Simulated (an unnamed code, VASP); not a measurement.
Bi2Te3: VASP beside the unnamed code

The input INCAR:

```
PREC     = Accurate       # precision mode
ENCUT    = 520            # plane-wave cutoff, eV
EDIFF    = 1E-7           # SCF threshold, eV
ISMEAR   = 0              # smearing method
SIGMA    = 0.03           # smearing width, eV
LREAL    = F              # projectors in reciprocal space
LASPH    = T              # aspherical terms in the spheres
NELM     = 60             # most SCF steps
ALGO     = Normal         # electronic algorithm
ISIF     = 2              # what is computed and relaxed
LWAVE    = F              # write WAVECAR
LCHARG   = T              # write CHGCAR
GGA      = PE             # functional
LELF     = T              # ELF
LVHAR    = T            
NBANDS   = 32             # bands
```

File KPOINTS:

```
Automatic mesh
0
Gamma
  12 12 12
```

Contents of POSCAR:

```
Bi2Te3
1.0
    2.0833505305      1.2028229896      9.9115282500
   -2.0833505305      1.2028229896      9.9115282500
    0.0000000000     -2.4056459792      9.9115282500
Bi Te
2 3
Direct
    0.4000000000      0.4000000000      0.4000000000
    0.6000000000      0.6000000000      0.6000000000
    0.0000000000      0.0000000000      0.0000000000
    0.2095000000      0.2095000000      0.2095000000
    0.7905000000      0.7905000000      0.7905000000
```

Input for the unnamed code:

```yaml
crystal:
  lattice:
    - [2.0833505305, 1.2028229896, 9.91152825]
    - [-2.0833505305, 1.2028229896, 9.91152825]
    - [0.0, -2.4056459792, 9.91152825]
  atoms:
    - { symbol: Bi, position: [0.4, 0.4, 0.4] }
    - { symbol: Bi, position: [0.6, 0.6, 0.6] }
    - { symbol: Te, position: [0.0, 0.0, 0.0] }
    - { symbol: Te, position: [0.2095, 0.2095, 0.2095] }
    - { symbol: Te, position: [0.7905, 0.7905, 0.7905] }
basis:
  ecutwfc: 420
kpoints:
  mp_grid: { grid: [12, 12, 12] }
hamiltonian:
  xc: pbe
scf:
  occupations: { method: gaussian, width: 0.03 }
output:
  forces: true
  stress: true
  eigenvalues: true
```

Change from the starting cell: strain -0.050 along x and y, -0.025 along z, atoms carried along.

Alike in both runs: task single point; functional PBE; k mesh 12 × 12 × 12; occupations gaussian, width 0.03 eV; no spin polarisation.

|  | VASP | unnamed code |
| --- | --- | --- |
| version | VASP 6.6.1 | unnamed code |
| potentials or method | VASP PAW PBE potentials, release 64 (Bi_d, Te) | scalar-relativistic, plane waves, PAW |
| plane-wave cutoff (eV) | 520 | 420 |
| valence electrons in the cell | 48 | 78 |

|  | VASP | unnamed code | unnamed code less VASP |
| --- | --- | --- | --- |
| gap on the k mesh at the Fermi level (eV) | 0.27 | 0.28 | +0.012 |
| least direct gap on the mesh (eV) | 0.27 | 0.28 | +0.012 |
| pressure (GPa) | 11.1 | 11.1 | 0.00 |
| traceless stress, the component that is largest in VASP (GPa) | -0.28 | -0.28 | -0.007 |
| rms of the force components (eV/Å) | 0.344 | 0.335 | -0.0089 |

Atom by atom the forces differ by 0.009 eV/Å (rms over components). The functional is the same, so the differences come from potentials, cutoffs and numerics. VASP's potentials hold 48 valence electrons a cell and the unnamed code's 78, so a difference there can come from the potentials and not from the codes.

Neither program's run includes spin-orbit coupling.

Run times:

|  | VASP | unnamed code |
| --- | --- | --- |
| wall time | not given | 18 s |
| run on | 1 core | 1 thread |
| processor | AMD EPYC 9R45 (Zen 5) | AMD EPYC 9R45 (Zen 5) |
| launch command | `mpirun -np 1 vasp_std > vasp.out` | `dft run input.yaml --threads 1 --pin off --max-ram 2560MiB --backend cpu --events-out ev --progress --plain --runs-dir out` |

Each time is that of a single run on a shared host, so it is rough. A run may also have computed things that aren't shown. The unnamed code was a development build. These times show the scale of the cost.
